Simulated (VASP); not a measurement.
# Ga (Cmce) in VASP: notebook

The runs below take Ga through single point, with LDA.

All numbers are computed with VASP 6.6.1; they aren't measurements. Logs are shortened: lines on timing, memory, paths and dates and some standing lists are left out, and cuts for length are marked.

## 1. The cell of the first run

It takes space group Cmce (No. 64, orthorhombic). Conventional cell: a = 4.251 Å, b = 7.172 Å, c = 4.240 Å, α = 90.00°, β = 90.00°, γ = 90.00°. Within 3.1 Å of Ga (site symmetry m) lie 7 Ga at 2.35 to 2.62 Å.

## 2. Single point, LDA (16.16 Å³/atom)

Contents of INCAR:

```
PREC = Accurate
ENCUT = 520
EDIFF = 1E-7
ISMEAR = -1
SIGMA = 0.1
LREAL = F
LASPH = T
NELM = 80
ALGO = Normal
ISIF = 2
LWAVE = F
LCHARG = F
NBANDS = 34
```

Contents of KPOINTS:

```
regular mesh
0
Gamma
  11 11 10
```

Contents of POSCAR:

```
Ga
1.0
    2.1253692216     -3.5858159705      0.0000000000
    2.1253692216      3.5858159705      0.0000000000
    0.0000000000      0.0000000000      4.2403709388
Ga
4
Direct
    0.8443628362      0.1556371638      0.0859373136
    0.6556371638      0.3443628362      0.5859373136
    0.1556371638      0.8443628362      0.9140626864
    0.3443628362      0.6556371638      0.4140626864
```

Potentials or basis: VASP PAW LDA potentials, release 64 (Ga_d).

The run is started by

```bash
> cat potpaw_LDA.64/Ga_d/POTCAR > POTCAR
> mpirun -np 1 vasp_std > vasp.out
```

OUTCAR:

```text
PREC = Accurate
   ENCUT = 520
   EDIFF = 1E-7
   ISMEAR = -1
   LREAL = F
   LASPH = T
   NELM = 80
   ISIF = 2

 ion  position               nearest neighbor table
   1  0.844  0.156  0.086-   3 2.35   2 2.52   2 2.52   4 2.54   4 2.54   3 2.62   3 2.62
   2  0.656  0.344  0.586-   4 2.35   1 2.52   1 2.52   3 2.54   3 2.54   4 2.62   4 2.62
   3  0.156  0.844  0.914-   1 2.35   4 2.52   4 2.52   2 2.54   2 2.54   1 2.62   1 2.62
   4  0.344  0.656  0.414-   2 2.35   3 2.52   3 2.52   1 2.54   1 2.54   2 2.62   2 2.62

  LATTYP: Found a base centered orthorhombic cell.
 ALAT       =     4.2507384432
 B/A-ratio  =     1.6871496651
 C/A-ratio  =     0.9975610110

  Lattice vectors:

 A1 = (   2.1253692216,  -3.5858159705,   0.0000000000)
 A2 = (   2.1253692216,   3.5858159705,   0.0000000000)
 A3 = (   0.0000000000,   0.0000000000,   4.2403709388)

Analysis of symmetry for initial positions (statically):
=====================================================================
 Subroutine PRICEL returns:
 Original cell was already a primitive cell.

 Routine SETGRP: Setting up the symmetry group for a
 base centered orthorhombic supercell.

 Subroutine GETGRP returns: Found  8 space group operations
 (whereof  4 operations were pure point group operations)
 out of a pool of  8 trial point group operations.

The static configuration has the point symmetry C_2h.
 The point group associated with its full space group is D_2h.

Analysis of symmetry for dynamics (positions and initial velocities):
=====================================================================
 Subroutine PRICEL returns:
 Original cell was already a primitive cell.

 Routine SETGRP: Setting up the symmetry group for a
 base centered orthorhombic supercell.

 Subroutine GETGRP returns: Found  8 space group operations
 (whereof  4 operations were pure point group operations)
 out of a pool of  8 trial point group operations.

The dynamic configuration has the point symmetry C_2h.
 The point group associated with its full space group is D_2h.

 Subroutine INISYM returns: Found  8 space group operations
 (whereof  4 operations are pure point group operations),
 and found     1 'primitive' translations

----------------------------------------------------------------------------------------

                                     Primitive cell

  volume of cell :      64.6333

  direct lattice vectors                    reciprocal lattice vectors
     2.125369222 -3.585815971  0.000000000     0.235253242 -0.139438277  0.000000000
     2.125369222  3.585815971  0.000000000     0.235253242  0.139438277  0.000000000
     0.000000000  0.000000000  4.240370939     0.000000000  0.000000000  0.235828425

  length of vectors
     4.168365447  4.168365447  4.240370939     0.273472340  0.273472340  0.235828425

  position of ions in fractional coordinates (direct lattice)
     0.844362836  0.155637164  0.085937314
     0.655637164  0.344362836  0.585937314
     0.155637164  0.844362836  0.914062686
     0.344362836  0.655637164  0.414062686

  ion indices of the primitive-cell ions
   primitive index   ion index
                 1           1
                 2           2
                 3           3
                 4           4

----------------------------------------------------------------------------------------

 KPOINTS: regular mesh

Automatic generation of k-mesh.
 Grid dimensions read from file:
 generate k-points for:   11   11   10

 Generating k-lattice:

  Cartesian coordinates                     Fractional coordinates (reciprocal lattice)
     0.021386658 -0.012676207  0.000000000     0.090909091 -0.000000000  0.000000000
     0.021386658  0.012676207  0.000000000    -0.000000000  0.090909091  0.000000000
     0.000000000  0.000000000  0.023582843     0.000000000  0.000000000  0.100000000

  Length of vectors
     0.024861122  0.024861122  0.023582843

  Shift w.r.t. Gamma in fractional coordinates (k-lattice)
     0.000000000  0.000000000  0.000000000

 Subroutine IBZKPT returns following result:
 ===========================================

 Found    216 irreducible k-points:

 Following reciprocal coordinates:
            Coordinates               Weight
  0.000000  0.000000  0.000000      1.000000
  0.090909  0.000000  0.000000      4.000000
  0.181818  0.000000  0.000000      4.000000
  0.272727  0.000000  0.000000      4.000000
  0.363636  0.000000  0.000000      4.000000
  0.454545  0.000000  0.000000      4.000000
[... 16 lines left out ...]
 -0.272727  0.181818  0.000000      4.000000
 -0.181818  0.181818  0.000000      2.000000
 [... further k-points ...]
   k-points           NKPTS =    216   k-points in BZ     NKDIM =    216   number of bands    NBANDS=     34
   number of dos      NEDOS =    301   number of ions     NIONS =      4
   total plane-waves  NPLWV =  32768
   dimension x,y,z NGX =    32 NGY =   32 NGZ =   32
   dimension x,y,z NGXF=    64 NGYF=   64 NGZF=   64
   ions per type =               4
   NGX,Y,Z   is equivalent  to a cutoff of  12.76, 12.76, 12.55 a.u.
   NGXF,Y,Z  is equivalent  to a cutoff of  25.52, 25.52, 25.09 a.u.
 SYSTEM =  unknown system
   PREC   = accura    normal or accurate (medium, high low for compatibility)
   ISTART =      0    job   : 0-new  1-cont  2-samecut
   ICHARG =      2    charge: 1-file 2-atom 10-const
   ISPIN  =      1    spin polarized calculation?
   LNONCOLLINEAR =      F non collinear calculations
   LSORBIT =      F    spin-orbit coupling
   LASPH  =      T    aspherical Exc in radial PAW
   ENCUT  =  520.0 eV  38.22 Ry    6.18 a.u.   7.75  7.75  7.88*2*pi/ulx,y,z
   NELM   =     80;   NELMIN=  2; NELMDL= -5     # of ELM steps
   EDIFF  = 0.1E-06   stopping-criterion for ELM
   LREAL  =      F    real-space projection
   EDIFFG = 0.1E-05   stopping-criterion for IOM
   NSW    =      0    number of steps for IOM
   IBRION =     -1    ionic relax: 0-MD 1-quasi-New 2-CG
   NFREE  =      0    steps in history (QN), initial steepest desc. (CG)
   ISIF   =      2    stress and relaxation
   ISYM   =      2    0-nonsym 1-usesym 2-fastsym
   POTIM  = 0.5000    time-step for ionic-motion
   TEBEG  =    0.0;   TEEND  =   0.0 temperature during run
   PSTRESS=    0.0 pullay stress
   NELECT =      52.0000    total number of electrons
   NUPDOWN=      -1.0000    fix difference up-down
   EMIN   =  10.00;   EMAX   =-10.00  energy-range for DOS
   EFERMI =   0.00;   METHOD = LEGACY
   ISMEAR =    -1;   SIGMA  =   0.10  broadening in eV -4-tet -1-fermi 0-gaus
   EFERMI_NEDOS =   21; number of points for ismear=-14 and -15
   IALGO  =     38    algorithm
   IMIX   =      4    mixing-type and parameters
     AMIX     =   0.40;   BMIX     =  1.00
     AMIX_MAG =   1.60;   BMIX_MAG =  1.00
  volume/ion in A,a.u.               =      16.16       109.04
  Fermi-wavevector in a.u.,A,eV,Ry     =   1.522617  2.877328 31.543217  2.318361
  Thomas-Fermi vector in A             =   2.631172
   LORBIT       =      0    0 simple, 1 ext, 2 COOP (PROOUT), +10 PAW based schemes
   GGA     = CA    functional components
   LHFCALC =     F    Hartree Fock is set to
   AEXX    =    0.0000 exact exchange contribution
   IVDW    =     0    specifies the selected vdW correction
   LEPSILON=     F    determine dielectric tensor
   LRPA    =     F    only Hartree local field effects (RPA)
 non-spin polarized calculation
  energy-cutoff  :      520.00
  volume of cell :       64.63
 maximum number of plane-waves:      1764
   NGX = 15   NGY = 15   NGZ = 15

 number of electron      52.0000036 magnetization

 Free energy of the ion-electron system (eV)
  ---------------------------------------------------
  ext. energy  EPLUGINS =         0.00000000
  ---------------------------------------------------
  free energy    TOTEN  =       -14.13817676 eV

  energy without entropy =      -14.11505944  energy(sigma->0) =      -14.12661810

 E-fermi :   6.6083     XC(G=0): -11.9716

 val. band max:        6.6080113729   @ k =  -0.1818   0.1818   0.4000
 cond. band min:       6.6130070744   @ k =  -0.3636   0.2727   0.4000
 fundamental gap:      0.0049957015
 Fermi energy:         6.6083346802

 k-point     1 :       0.0000    0.0000    0.0000
  band No.  band energies     occupation
      1      -8.9869      2.00000
      2      -8.9782      2.00000
      3      -8.9240      2.00000
      4      -8.8973      2.00000
      5      -8.8610      2.00000
      6      -8.8384      2.00000
[... 26 lines left out ...]
     33      14.5048      0.00000
     34      15.0031      0.00000

 k-point     2 :       0.0909    0.0000    0.0000
  band No.  band energies     occupation
      1      -8.9913      2.00000
      2      -8.9725      2.00000
      3      -8.9272      2.00000
      4      -8.9023      2.00000
      5      -8.8510      2.00000
      6      -8.8356      2.00000
[... 26 lines left out ...]
     33      14.4568      0.00000
     34      15.3213      0.00000

 k-point     3 :       0.1818    0.0000    0.0000
  band No.  band energies     occupation
      1      -8.9972      2.00000
      2      -8.9563      2.00000
      3      -8.9384      2.00000
      4      -8.9136      2.00000
      5      -8.8399      2.00000
      6      -8.8151      2.00000
[... 26 lines left out ...]
     33      13.7730      0.00000
     34      14.8824      0.00000

 k-point     4 :       0.2727    0.0000    0.0000
  band No.  band energies     occupation
      1      -8.9965      2.00000
      2      -8.9515      2.00000
      3      -8.9391      2.00000
      4      -8.9195      2.00000
      5      -8.8429      2.00000
      6      -8.8132      2.00000
[... 26 lines left out ...]
     33      13.3818      0.00000
     34      14.7114      0.00000

 k-point     5 :       0.3636    0.0000    0.0000
  band No.  band energies     occupation
      1      -8.9896      2.00000
      2      -8.9522      2.00000
      3      -8.9477      2.00000
      4      -8.9000      2.00000
      5      -8.8600      2.00000
      6      -8.8516      2.00000
[... 621 lines left out ...]
 k-point    22 :      -0.3636    0.1818    0.0000
  band No.  band energies     occupation
      1      -9.0120      2.00000
      2      -8.9991      2.00000
      3      -8.9034      2.00000
      4      -8.8993      2.00000
      5      -8.8942      2.00000
      6      -8.8285      2.00000
[... 26 lines left out ...]
     33      14.1456      0.00000
     34      15.7357      0.00000

 k-point    23 :      -0.2727    0.1818    0.0000
  band No.  band energies     occupation
      1      -9.0093      2.00000
      2      -8.9848      2.00000
      3      -8.9167      2.00000
      4      -8.9035      2.00000
      5      -8.8791      2.00000
      6      -8.8472      2.00000
[... 26 lines left out ...]
     33      13.0215      0.00000
     34      14.4892      0.00000

 k-point    24 :      -0.1818    0.1818    0.0000
  band No.  band energies     occupation
      1      -9.0049      2.00000
      2      -8.9728      2.00000
      3      -8.9269      2.00000
      4      -8.9025      2.00000
      5      -8.8644      2.00000
      6      -8.8547      2.00000
[... 26 lines left out ...]
     33      12.7795      0.00000
     34      13.8742      0.00000

 [... further k-points ...]

------------------------ aborting loop because EDIFF is reached ----------------------------------------

  FORCE on cell =-STRESS in cart. coord.  units (eV):
  Direction    XX          YY          ZZ          XY          YZ          ZX
  --------------------------------------------------------------------------------------
  -------------------------------------------------------------------------------------
  Total        4.6178849      5.2803902      4.9892398      0.0000000     -0.0000000      0.0000000
  in kB      114.4715207    130.8941890    123.6769402      0.0000000     -0.0000000      0.0000000
  external PRESSURE =     123.0142166 kB  Pullay stress =       0.0000000 kB

 VOLUME and BASIS-vectors are now :
 -----------------------------------------------------------------------------
  energy-cutoff  :      520.00
  volume of cell :       64.63
      direct lattice vectors                 reciprocal lattice vectors
     2.125369222 -3.585815971  0.000000000     0.235253242 -0.139438277  0.000000000
     2.125369222  3.585815971  0.000000000     0.235253242  0.139438277  0.000000000
     0.000000000  0.000000000  4.240370939     0.000000000  0.000000000  0.235828425

 POSITION                                       TOTAL-FORCE (eV/Angst)
 -----------------------------------------------------------------------------------
      2.12537     -2.46964      0.36441         0.000000     -0.029805      0.008037
      2.12537     -1.11617      2.48459         0.000000      0.029805      0.008037
      2.12537      2.46964      3.87596         0.000000      0.029805     -0.008037
      2.12537      1.11617      1.75578         0.000000     -0.029805     -0.008037
 -----------------------------------------------------------------------------------
    total drift:                               -0.000000     -0.000000      0.000000

  FREE ENERGIE OF THE ION-ELECTRON SYSTEM (eV)
  ---------------------------------------------------
  free  energy   TOTEN  =       -14.1381767583 eV

  energy  without entropy=      -14.1150594450  energy(sigma->0) =      -14.12661810
```

It took 2.3 min on 1 thread of Intel Xeon 6975P-C (Granite Rapids), shared host; peak memory 0.4 GiB.

What came out:

| Quantity | Value |
| --- | --- |
| Free energy | -14.1382 eV |
| Pressure | 12.3 GPa |
| Largest force | 0.031 eV/Å |
| Band gap on the k mesh | zero (bands 26 and 27 overlap by 1.39 eV) |

Forces on the atoms (eV/Å):
```
Ga   0.000 -0.030  0.008
Ga   0.000  0.030  0.008
Ga   0.000  0.030 -0.008
Ga   0.000 -0.030 -0.008
```

Levels at points of the mesh, in eV from the Fermi level:
```
           k point  band 22  band 23  band 24  band 25  band 26  band 27  band 28  band 29  band 30  band 31
(0.00, 0.00, 0.00)    -4.25    -4.15    -2.14    -1.35    -0.91     0.89     0.97     1.41     6.16     6.20
(0.00, 0.00, 0.50)   -10.34    -0.13    -0.13     0.12     0.12     0.55     0.55     2.53     2.53     4.18
```

Caveat: the cell stands under pressure.

## 3. Single point, LDA (16.89 Å³/atom)

This run uses another cell than the first one, of 16.89 Å³/atom.

Contents of INCAR:

```
PREC     = Accurate       # precision mode
ENCUT    = 520            # plane-wave cutoff, eV
EDIFF    = 1E-7           # SCF threshold, eV
ISMEAR   = -1             # smearing method
SIGMA    = 0.1            # smearing width, eV
LREAL    = False          # projectors in reciprocal space
LASPH    = True           # aspherical terms in the spheres
NELM     = 80             # most SCF steps
ALGO     = Normal         # electronic algorithm
ISIF     = 2              # what is computed and relaxed
LWAVE    = False          # write WAVECAR
LCHARG   = False          # write CHGCAR
GGA      = CA             # functional
NBANDS   = 34             # bands
```

KPOINTS is that of step 2.

Contents of POSCAR:

```
Ga
1.0
    2.1570958277     -3.6393435034      0.0000000000
    2.1570958277      3.6393435034      0.0000000000
    0.0000000000      0.0000000000      4.3036693894
Ga
4
Direct
    0.8443628362      0.1556371638      0.0859373136
    0.6556371638      0.3443628362      0.5859373136
    0.1556371638      0.8443628362      0.9140626864
    0.3443628362      0.6556371638      0.4140626864
```

Potentials or basis: VASP PAW LDA potentials, release 64 (Ga_d).

The run is started by

```bash
> cat potpaw_LDA.64/Ga_d/POTCAR > POTCAR
> mpirun -np 1 vasp_std > vasp.out
```

It took 2.2 min on 1 thread of Intel Xeon 6975P-C (Granite Rapids), shared host; peak memory 0.41 GiB.

The run converged. Its results:

```yaml
Free_energy: -14.3162 eV
Pressure: 7.3 GPa
Largest_force: 0.009 eV/Å
Band_gap_on_the_k_mesh: zero (bands 26 and 27 overlap by 1.41 eV)
```

Forces on the atoms (eV/Å):
```
Ga   0.000 -0.008  0.003
Ga   0.000  0.008  0.003
Ga   0.000  0.008 -0.003
Ga   0.000 -0.008 -0.003
```

Stress tensor (GPa, compression positive):
```
6.79 0.00 0.00
0.00 7.77 0.00
0.00 0.00 7.28
```

Levels at points of the mesh, in eV from the Fermi level:
| k point | band 22 | band 23 | band 24 | band 25 | band 26 | band 27 | band 28 | band 29 | band 30 | band 31 |
| --- | --- | --- | --- | --- | --- | --- | --- | --- | --- | --- |
| (0.00, 0.00, 0.00) | -4.24 | -4.03 | -2.03 | -1.47 | -0.85 | 0.90 | 1.00 | 1.33 | 5.89 | 6.02 |
| (0.00, 0.00, 0.50) | -10.04 | -0.10 | -0.10 | 0.12 | 0.12 | 0.38 | 0.38 | 2.40 | 2.40 | 4.14 |

Caveat: the cell stands under pressure.
